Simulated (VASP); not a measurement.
Here is a VASP 6.6.1 calculation.

Contents of INCAR:

```
PREC = Accurate ; ENCUT = 500
EDIFF = 1E-6 ; ISMEAR = 0
SIGMA = 0.2 ; LREAL = False
LASPH = True ; NELM = 120
ALGO = Normal ; ISIF = 2
LWAVE = False ; LCHARG = True
GGA = PE ; LELF = True
LVHAR = True ; NBANDS = 34
GGA_COMPAT = False
```

Contents of KPOINTS:

```
Automatic mesh
0
Gamma
  4 4 4
```

File POSCAR:

```
Al4Ga3
1.0
    0.0000000000      4.5521169361      4.5521169361
    4.5521169361      0.0000000000      4.5521169361
    4.5521169361      4.5521169361      0.0000000000
Al Ga
4 3
Direct
    0.8997476954      0.8997476954      0.8997476954
    0.8997476954      0.8997476954      0.3007569138
    0.8997476954      0.3007569138      0.8997476954
    0.3007569138      0.8997476954      0.8997476954
    0.7500000000      0.7500000000      0.7500000000
    0.2500000000      0.2500000000      0.2500000000
    0.5000000000      0.5000000000      0.5000000000
```

Potentials or basis: VASP PAW PBE potentials, release 64 (Al, Ga_d).

Launch:

```bash
$ cat potpaw_PBE.64/Al/POTCAR potpaw_PBE.64/Ga_d/POTCAR > POTCAR
$ mpirun -np 1 vasp_std > vasp.out
```

(1) What does it give for the band gap on the k mesh?

(2) Predict the largest force.

(3) What does it give for the pressure?

Results:

(1) zero (an odd number of electrons rules out a gap without spin polarisation).

(2) 0.099 eV/Å.

(3) 0.6 GPa.

Time and hardware: the PBE single point behind this (7 atoms in its input) needed 64 s on one MPI rank of Intel Xeon 8481C. The host was shared with other jobs, which can slow a run.
